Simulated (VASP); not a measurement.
# Mg3TiN3 in VASP: a series of runs, part 2 of 2

VASP 6.6.1. The steps go on from the part before.

## Step 4: Single point, PBE, collinear spin

This run uses another cell than the first one, of 13.45 Å³/atom.

Contents of INCAR:

```
SYSTEM = Mg3TiN3
PREC     = Accurate       ! precision mode
ENCUT    = 600            ! plane-wave cutoff, eV
EDIFF    = 1E-6           ! SCF threshold, eV
ISMEAR   = 0              ! smearing method
SIGMA    = 0.15           ! smearing width, eV
LREAL    = .False.        ! projectors in reciprocal space
LASPH    = .True.         ! aspherical terms in the spheres
NELM     = 200            ! most SCF steps
ALGO     = Normal         ! electronic algorithm
ISIF     = 2              ! what is computed and relaxed
LWAVE    = .False.        ! write WAVECAR
LCHARG   = .False.        ! write CHGCAR
ISPIN    = 2              ! spin polarisation
MAGMOM   = 0 0 0 1 0 0 0  ! initial moments
LORBIT   = 11             ! projections on sites
LMAXMIX  = 4              ! l up to which the mixer works
GGA      = PE             ! functional
NBANDS   = 30             ! bands
GGA_COMPAT= .False.
```

Contents of KPOINTS:

```
regular mesh
0
Gamma
  3 3 2
  0 0 0
```

Contents of POSCAR:

```
Mg3TiN3
1.0
    4.3479607422      0.0000000000      0.0000000000
    0.0000000000      4.3479607422      0.0000000000
    0.0000000000      0.0000000000      4.9819220590
Mg Ti N
3 1 3
Direct
    0.0000000000      0.5000000000      0.0005579858
    0.5000000000      0.0000000000      0.9994420142
    0.0000000000      0.0000000000      0.5000000000
    0.5000000000      0.5000000000      0.5000000000
    0.0000000000      0.0000000000      0.8706732543
    0.0000000000      0.0000000000      0.1293267457
    0.5000000000      0.5000000000      0.0000000000
```

Potentials or basis: VASP PAW PBE potentials, release 64 (Mg, Ti_sv, N).

Run with:

```bash
> cat potpaw_PBE.64/Mg/POTCAR potpaw_PBE.64/Ti_sv/POTCAR potpaw_PBE.64/N/POTCAR > POTCAR
> mpirun -np 1 vasp_std > vasp.out
```

OUTCAR:

```text
SYSTEM = Mg3TiN3
   PREC = Accurate
   ENCUT = 600
   EDIFF = 1E-6
   ISMEAR = 0
   LREAL = .False.
   LASPH = .True.
   NELM = 200
   ISIF = 2
   ISPIN = 2
   LORBIT = 11
   GGA = PE

 ion  position               nearest neighbor table
   1  0.000  0.500  0.001-   7 2.17   7 2.17   6 2.27   6 2.27   5 2.27   5 2.27   2 3.07   2 3.07
                             2 3.07   2 3.07   3 3.30   3 3.30   3 3.31   3 3.31
   2  0.500  0.000  0.999-   7 2.17   7 2.17   5 2.27   5 2.27   6 2.27   6 2.27   1 3.07   1 3.07
                             1 3.07   1 3.07   3 3.30   3 3.30   3 3.31   3 3.31
   3  0.000  0.000  0.500-   5 1.85   6 1.85   4 3.07   4 3.07   4 3.07   4 3.07   2 3.30   2 3.30
                             1 3.30   1 3.30   1 3.31   1 3.31   2 3.31   2 3.31
   4  0.500  0.500  0.500-   3 3.07   3 3.07   3 3.07   3 3.07
   5  0.000  0.000  0.871-   6 1.29   3 1.85   2 2.27   2 2.27   1 2.27   1 2.27
   6  0.000  0.000  0.129-   5 1.29   3 1.85   1 2.27   1 2.27   2 2.27   2 2.27
   7  0.500  0.500  0.000-   1 2.17   2 2.17   2 2.17   1 2.17

  LATTYP: Found a simple tetragonal cell.
 ALAT       =     4.3479607422
 C/A-ratio  =     1.1458065871

  Lattice vectors:

 A1 = (   4.3479607422,   0.0000000000,   0.0000000000)
 A2 = (   0.0000000000,   4.3479607422,   0.0000000000)
 A3 = (   0.0000000000,   0.0000000000,   4.9819220590)

Analysis of symmetry for initial positions (statically):
=====================================================================
 Subroutine PRICEL returns:
 Original cell was already a primitive cell.

 Routine SETGRP: Setting up the symmetry group for a
 simple tetragonal supercell.

 Subroutine GETGRP returns: Found  8 space group operations
 (whereof  8 operations were pure point group operations)
 out of a pool of 16 trial point group operations.

The static configuration has the point symmetry D_2d.

Analysis of symmetry for dynamics (positions and initial velocities):
=====================================================================
 Subroutine PRICEL returns:
 Original cell was already a primitive cell.

 Routine SETGRP: Setting up the symmetry group for a
 simple tetragonal supercell.

 Subroutine GETGRP returns: Found  8 space group operations
 (whereof  8 operations were pure point group operations)
 out of a pool of 16 trial point group operations.

The dynamic configuration has the point symmetry D_2d.

Analysis of structural, dynamic, and magnetic symmetry:
=====================================================================
 Subroutine PRICEL returns:
 Original cell was already a primitive cell.

 Routine SETGRP: Setting up the symmetry group for a
 simple tetragonal supercell.

 Subroutine GETGRP returns: Found  8 space group operations
 (whereof  8 operations were pure point group operations)
 out of a pool of 16 trial point group operations.

The overall configuration has the point symmetry D_2d.

 Subroutine INISYM returns: Found  8 space group operations
 (whereof  8 operations are pure point group operations),
 and found     1 'primitive' translations

----------------------------------------------------------------------------------------

                                     Primitive cell

  volume of cell :      94.1821

  direct lattice vectors                    reciprocal lattice vectors
     4.347960742  0.000000000  0.000000000     0.229992877  0.000000000  0.000000000
     0.000000000  4.347960742  0.000000000     0.000000000  0.229992877  0.000000000
     0.000000000  0.000000000  4.981922059     0.000000000  0.000000000  0.200725742
[... 91 lines left out ...]
   EFERMI_NEDOS =   21; number of points for ismear=-14 and -15
   IALGO  =     38    algorithm
   IMIX   =      4    mixing-type and parameters
     AMIX     =   0.40;   BMIX     =  1.00
     AMIX_MAG =   1.60;   BMIX_MAG =  1.00
  volume/ion in A,a.u.               =      13.45        90.80
  Fermi-wavevector in a.u.,A,eV,Ry     =   1.154135  2.181000 18.123348  1.332028
  Thomas-Fermi vector in A             =   2.290774
   LORBIT       =     11    0 simple, 1 ext, 2 COOP (PROOUT), +10 PAW based schemes
   GGA     = PE    functional components
   LHFCALC =     F    Hartree Fock is set to
   AEXX    =    0.0000 exact exchange contribution
   IVDW    =     0    specifies the selected vdW correction
   LEPSILON=     F    determine dielectric tensor
   LRPA    =     F    only Hartree local field effects (RPA)
 spin polarized calculation
 Gauss-broadening in eV      SIGMA  =   0.15
  energy-cutoff  :      600.00
  volume of cell :       94.18
 maximum number of plane-waves:      3180
 NGX is ok and might be reduce to    36

 number of electron      32.9999998 magnetization       0.0029991

 number of electron      32.9999998 magnetization      -0.0000471

 Free energy of the ion-electron system (eV)
  ---------------------------------------------------
  ext. energy  EPLUGINS =         0.00000000
  ---------------------------------------------------
  free energy    TOTEN  =       -37.43901152 eV

  energy without entropy =      -37.38816221  energy(sigma->0) =      -37.41358687

 E-fermi :   4.7899     XC(G=0): -10.1534

 val. band max:        4.7890105144   @ k =   0.3333   0.3333   0.0000
 cond. band min:       4.8220292295   @ k =   0.3333   0.3333   0.0000
 fundamental gap:      0.0330187150
 Fermi energy:         4.7899123600

 spin component 1

 k-point     1 :       0.0000    0.0000    0.0000
  band No.  band energies     occupation
      1     -52.9231      1.00000
      2     -29.2401      1.00000
      3     -29.0967      1.00000
      4     -29.0967      1.00000
      5     -16.5534      1.00000
      6      -8.6177      1.00000
[... 175 lines left out ...]
     27      12.1324      0.00000
     28      12.8123      0.00000
 Fermi energy:         4.7899123600

 spin component 2

 k-point     1 :       0.0000    0.0000    0.0000
  band No.  band energies     occupation
      1     -52.9232      1.00000
      2     -29.2400      1.00000
      3     -29.0969      1.00000
      4     -29.0969      1.00000
      5     -16.5535      1.00000
      6      -8.6177      1.00000
[... 175 lines left out ...]
     27      12.1324      0.00000
     28      12.8123      0.00000
 [bands above 28 left out]

------------------------ aborting loop because EDIFF is reached ----------------------------------------

  FORCE on cell =-STRESS in cart. coord.  units (eV):
  Direction    XX          YY          ZZ          XY          YZ          ZX
  --------------------------------------------------------------------------------------
  -------------------------------------------------------------------------------------
  Total       -0.5127364     -0.5127364     -0.4054135      0.0000000      0.0000000     -0.0000000
  in kB       -8.7224111     -8.7224111     -6.8966886      0.0000000      0.0000000     -0.0000000
  external PRESSURE =      -8.1138369 kB  Pullay stress =       0.0000000 kB

 VOLUME and BASIS-vectors are now :
 -----------------------------------------------------------------------------
  energy-cutoff  :      600.00
  volume of cell :       94.18
      direct lattice vectors                 reciprocal lattice vectors
     4.347960742  0.000000000  0.000000000     0.229992877  0.000000000  0.000000000
     0.000000000  4.347960742  0.000000000     0.000000000  0.229992877  0.000000000
     0.000000000  0.000000000  4.981922059     0.000000000  0.000000000  0.200725742

 POSITION                                       TOTAL-FORCE (eV/Angst)
 -----------------------------------------------------------------------------------
      0.00000      2.17398      0.00278        -0.000000     -0.000000     -0.005014
      2.17398      0.00000      4.97914         0.000000     -0.000000      0.005014
      0.00000      0.00000      2.49096        -0.000000     -0.000000      0.000000
      2.17398      2.17398      2.49096        -0.000000     -0.000000      0.000000
      0.00000      0.00000      4.33763        -0.000000     -0.000000     -0.037950
      0.00000      0.00000      0.64430         0.000000     -0.000000      0.037950
      2.17398      2.17398      0.00000        -0.000000      0.000000      0.000000
 -----------------------------------------------------------------------------------
    total drift:                                0.000000      0.000000      0.000000

  FREE ENERGIE OF THE ION-ELECTRON SYSTEM (eV)
  ---------------------------------------------------
  free  energy   TOTEN  =       -37.4390115215 eV

  energy  without entropy=      -37.3881622142  energy(sigma->0) =      -37.41358687

 total charge

# of ion       s       p       d       tot
------------------------------------------
    1        0.140   0.160   0.059   0.359
    2        0.140   0.160   0.059   0.359
    3        0.182   0.211   0.090   0.484
    4        2.181   6.038   1.770   9.989
    5        1.280   2.561   0.000   3.841
    6        1.280   2.561   0.000   3.841
    7        1.230   2.367   0.000   3.597
--------------------------------------------------
tot          6.432  14.059   1.979  22.470

 magnetization (x)

# of ion       s       p       d       tot
------------------------------------------
    1        0.000   0.000   0.000   0.000
    2        0.000   0.000   0.000   0.000
    3       -0.000  -0.000  -0.000  -0.000
    4        0.000   0.000  -0.000  -0.000
    5       -0.000  -0.000   0.000  -0.000
    6       -0.000  -0.000   0.000  -0.000
    7       -0.000   0.000   0.000   0.000
--------------------------------------------------
tot         -0.000  -0.000  -0.000  -0.000
```

It took 1.9 min on 1 thread of Intel Xeon 8481C, shared host; peak memory 0.27 GiB.

Results:

| Quantity | Value |
| --- | --- |
| Free energy | -37.4390 eV |
| Pressure | -0.8 GPa |
| Largest force | 0.038 eV/Å |
| Net moment | 0.00 μB per cell |
| Valence electrons inside the program's atomic spheres | Mg 0.36, 0.48 (each value once); Ti 9.99; N 3.84, 3.60 (each value once) |

Forces on the atoms (eV/Å):
```
Mg   0.000  0.000 -0.005
Mg   0.000  0.000  0.005
Mg   0.000  0.000  0.000
Ti   0.000  0.000  0.000
N    0.000  0.000 -0.038
N    0.000  0.000  0.038
N    0.000  0.000  0.000
```

Caveat: the k points lie up to 0.63 Å⁻¹ apart.

## Step 5: Summary

```csv
cell,gap on the mesh (eV),pressure (GPa),moment (μB),largest force (eV/Å)
"a = 3.785, b = 3.785, c = 6.715 Å, 7 atoms, atomic positions A",none,-0.2,0.08,0.01
"a = 3.402, b = 3.402, c = 8.153 Å, 7 atoms, atomic positions B",none,-0.1,0.00,0.05
"a = 4.348, b = 4.348, c = 4.982 Å, 7 atoms, atomic positions C",none,-0.8,0.00,0.04
```

Alike in all rows: task single point; level PBE; potentials or basis VASP PAW PBE potentials, release 64 (Mg, Ti_sv, N); spin collinear; k mesh 3 × 3 × 2; cutoff (eV) 600; smearing gaussian 0.15 eV.

Caveats: all runs use coarse meshes.

Absolute energies hang on the potentials; compare differences alone.

The gap in the log of VASP goes by the Fermi energy; the results here count the filled bands.